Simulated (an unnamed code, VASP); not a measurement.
## AlAs: VASP beside the unnamed code

INCAR

```
SYSTEM = AlAs
  ALGO = Normal
  EDIFF = 1E-6
  ENCUT = 500
  GGA = CA
  GGA_COMPAT = .FALSE.
  ISIF = 2
  ISMEAR = 0
  LASPH = .TRUE.
  LCHARG = .FALSE.
  LREAL = .FALSE.
  LWAVE = .FALSE.
  NBANDS = 11
  NELM = 120
  PREC = Accurate
  SIGMA = 0.05
```

The input KPOINTS:

```
k-points
0
G
  8 8 8
  0 0 0
```

The input POSCAR:

```
AlAs
1.0
    0.0000000000      2.7674356171      2.7674356171
    2.7674356171      0.0000000000      2.7674356171
    2.7674356171      2.7674356171      0.0000000000
Al As
1 1
Direct
    0.0049210558     -0.0049210558     -0.0049210558
    0.7482277786      0.7517722214      0.7517722214
```

Input for the unnamed code:

```yaml
crystal:
  lattice:
    - [0.0, 2.7674356171, 2.7674356171]
    - [2.7674356171, 0.0, 2.7674356171]
    - [2.7674356171, 2.7674356171, 0.0]
  atoms:
    - { symbol: Al, position: [0.0049210558, -0.0049210558, -0.0049210558] }
    - { symbol: As, position: [0.7482277786, 0.7517722214, 0.7517722214] }
basis:
  ecutwfc: 420
kpoints:
  mp_grid: { grid: [8, 8, 8] }
hamiltonian:
  xc: lda
  pseudopotentials: { kind: paw, paw: { folder: soft_1 } }
scf:
  occupations: { method: gaussian, width: 0.05 }
output:
  forces: true
  stress: true
  eigenvalues: true
```

Change from the starting cell: mode 4 frozen in at -0.028 Å, equal normal strain along x, y and z -0.0167.

Alike in both runs: task single point; functional LDA; k mesh 8 × 8 × 8; occupations gaussian, width 0.05 eV; no spin polarisation.

|  | VASP | unnamed code |
| --- | --- | --- |
| version | VASP 6.6.1 | unnamed code |
| potentials or method | VASP PAW LDA potentials, release 64 (Al, As), cutoff 500 eV | scalar-relativistic, plane waves, PAW |
| valence electrons in the cell | 8 | 18 |

|  | VASP | unnamed code | unnamed code less VASP |
| --- | --- | --- | --- |
| gap on the k mesh at the Fermi level (eV) | 1.11 | 1.13 | +0.017 |
| least direct gap on the mesh (eV) | 2.32 | 2.29 | -0.036 |
| pressure (GPa) | 4.7 | 4.3 | -0.45 |
| traceless stress, the component that is largest in VASP (GPa) | 1.45 | 1.41 | -0.041 |
| rms of the force components (eV/Å) | 0.228 | 0.225 | -0.0033 |

The unnamed code warns that its potentials were made for another functional, while VASP's fit it. LDA's correlation is that of Perdew and Zunger in VASP and of Perdew and Wang (1992) in the unnamed code. Atom by atom the forces differ by 0.003 eV/Å (rms over components). VASP's potentials hold 8 valence electrons a cell and the unnamed code's 18, so a difference there can come from the potentials and not from the codes.

Cost of the runs:

|  | VASP | unnamed code |
| --- | --- | --- |
| wall time | not given | 10 s |
| run on | 1 core | 1 thread |
| processor | Intel Xeon Platinum 8259CL (Skylake/Cascade Lake) | Arm Neoverse N1 |
| launch command | `mpirun -np 1 vasp_std > vasp.out` | `dft run input.yaml --threads 1 --pin off --max-ram 2048MiB --backend cpu --events-out ev --progress --plain --runs-dir out` |

Each run was timed once on a host shared with other jobs, which can slow it. A run may also have computed things that aren't shown. The unnamed code was a development build. These times show the scale of the cost.
